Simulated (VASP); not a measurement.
A run of VASP 6.6.1 is set up as follows.

The input POSCAR:

```
Al3Cu2
1.0
    4.0919516368      0.0000000000      0.0000000000
   -2.0459758184      3.5437340685      0.0000000000
    0.0000000000      0.0000000000      4.9927787000
Al Cu
3 2
Direct
    0.0000000000      0.0000000000      0.0000000000
    0.3333333333      0.6666666667      0.3499253500
    0.6666666667      0.3333333333      0.6500746500
    0.3333333333      0.6666666667      0.8395121300
    0.6666666667      0.3333333333      0.1604878700
```

INCAR.step1

```
SYSTEM = Al3Cu2
PREC = Accurate ; ENCUT = 520
ISMEAR = 0 ; SIGMA = 0.1
LREAL = .False. ; LASPH = .True.
NELM = 100 ; NBANDS = 24
GGA = PE ; ALGO = Normal
EDIFF = 1E-4 ; LWAVE = .True.
LCHARG = .False.
```

Contents of INCAR.step2:

```
SYSTEM = Al3Cu2
PREC = Accurate ; ENCUT = 520
EDIFF = 1E-6 ; ISMEAR = 0
SIGMA = 0.1 ; LREAL = .False.
LASPH = .True. ; NELM = 100
ALGO = Normal ; ISIF = 2
LWAVE = .False. ; LCHARG = .False.
METAGGA = R2SCAN ; LMIXTAU = .True.
NBANDS = 24 ; ISTART = 1
```

Contents of KPOINTS:

```
regular mesh
0
Gamma
  6 6 6
  0 0 0
```

Potentials or basis: VASP PAW PBE potentials, release 64 (Al, Cu).

Launch:

```sh
$ cat potpaw_PBE.64/Al/POTCAR potpaw_PBE.64/Cu/POTCAR > POTCAR
$ cp INCAR.step1 INCAR
$ mpirun -np 1 vasp_std > vasp.out
$ cp INCAR.step2 INCAR
$ mpirun -np 1 vasp_std > vasp.out
```

(1) What does it give for the band gap on the k mesh?

(2) Estimate the pressure.

## Answers

(1) zero (an odd number of electrons rules out a gap without spin polarisation).

(2) 0.2 GPa.

Caveat: the PAW data sets were made with another functional, which shifts forces and pressure a little.

Cost: the r2SCAN single point behind this (5 atoms in its input) took 2.3 min (wall time) on one MPI rank of AMD EPYC 9R45 (Zen 5). The host was shared with other jobs.
